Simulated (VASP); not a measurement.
InGaSbP, 8 atoms in the cell. Symmetry: Pmn2_1, No. 31, orthorhombic system. Conventional cell: a = 4.214 Å, b = 8.611 Å, c = 5.960 Å, α = 90.00°, β = 90.00°, γ = 90.00°. Ga (site symmetry m) has 1 P at 2.37 Å and 3 Sb at 2.63 to 2.66 Å within 3.1 Å. Within 3.5 Å of Sb (site symmetry m) lie 3 Ga at 2.63 to 2.66 Å and 1 In at 2.83 Å. Within 3.4 Å of In (site symmetry m) lie 3 P at 2.57 Å and 1 Sb at 2.83 Å. Within 3.1 Å of P (site symmetry m) lie 1 Ga at 2.37 Å and 3 In at 2.57 Å. 

| Property | Result |
| --- | --- |
| Program | VASP 6.6.1 |
| Task | single point |
| Functional | PBE |
| Potentials or basis | VASP PAW PBE potentials, release 64 (Ga_d, Sb, In_d, P) |
| Cutoff | 400 eV |
| k mesh | 6 × 4 × 4 |
| Occupations | gaussian, width 0.03 eV |
| Spin | no spin polarisation |
| Dipole correction | no |
| Further INCAR settings | ALGO = Normal; EDIFF = 1e-06; NBANDS = 46 |

Potentials or basis: VASP PAW PBE potentials, release 64 (Ga_d, Sb, In_d, P).

The run is started by

```bash
$ cat potpaw_PBE.64/Ga_d/POTCAR potpaw_PBE.64/Sb/POTCAR potpaw_PBE.64/In_d/POTCAR potpaw_PBE.64/P/POTCAR > POTCAR
$ mpirun -np 1 vasp_std > vasp.out
```

Hardware: 1 thread of Oxide Virtual Turin-like Processor (shared host).

Q: Estimate the wall time of this run.

A: Run time: 4.8 min on 1 thread of Oxide Virtual Turin-like Processor (shared host), peak memory 0.35 GiB. Counts: scf iterations 15, k points 36.
